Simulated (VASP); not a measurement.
Set up this calculation in VASP 6.6.1, as the native input.

| Item | Value |
| --- | --- |
| Task | single point |
| Functional | PBE |
| Potentials or basis | VASP PAW PBE potentials, release 64 (Mg, Be, S) |
| Cutoff | 600 eV |
| k mesh | 3 × 3 × 2 |
| Occupations | gaussian, width 0.15 eV |
| Spin | no spin polarisation |
| Dipole correction | no |
| Further INCAR settings | ALGO = Normal; EDIFF = 1e-06; NBANDS = 21 |

The structure of Mg2BeS3 lies in POSCAR:

```
Mg2BeS3
1.0
    5.0786066876      0.0000000000      0.0000000000
   -2.5393033438      4.3982024073      0.0000000000
    0.0000000000      0.0000000000      6.6054293531
Mg Be S
2 1 3
Direct
    0.3333333333      0.6666666667      0.8705307871
    0.6666666667      0.3333333333      0.8705307871
    0.0000000000      0.0000000000      0.7768380026
    0.5000000000      0.0000000000      0.2092397777
    0.0000000000      0.5000000000      0.2092397777
    0.5000000000      0.5000000000      0.2092397777
```

The cell was generated, and may not be a known phase.

These files were run (other wordings do the same):

INCAR

```
PREC = Accurate
ENCUT = 600
EDIFF = 1E-6
ISMEAR = 0
SIGMA = 0.15
LREAL = F
LASPH = T
NELM = 120
ALGO = Normal
ISIF = 2
LWAVE = F
LCHARG = F
GGA = PE
NBANDS = 21
GGA_COMPAT = F
```

KPOINTS

```
regular mesh
0
Gamma
  3 3 2
```

Potentials or basis: VASP PAW PBE potentials, release 64 (Mg, Be, S).

Launch:

```bash
$ cat potpaw_PBE.64/Mg/POTCAR potpaw_PBE.64/Be/POTCAR potpaw_PBE.64/S/POTCAR > POTCAR
$ mpirun -np 1 vasp_std > vasp.out
```

It gave:

```yaml
Pressure: 0.2 GPa
Largest_force: 0.065 eV/Å
Band_gap_on_the_k_mesh: zero (bands 12 and 13 overlap by 1.00 eV)
```

Caveat: the k points lie up to 0.48 Å⁻¹ apart, too coarse for converged energies and pressures of a metal.

Run time: 30 s on 1 thread of Intel Xeon 8481C, on a shared host, peak memory 0.3 GiB.
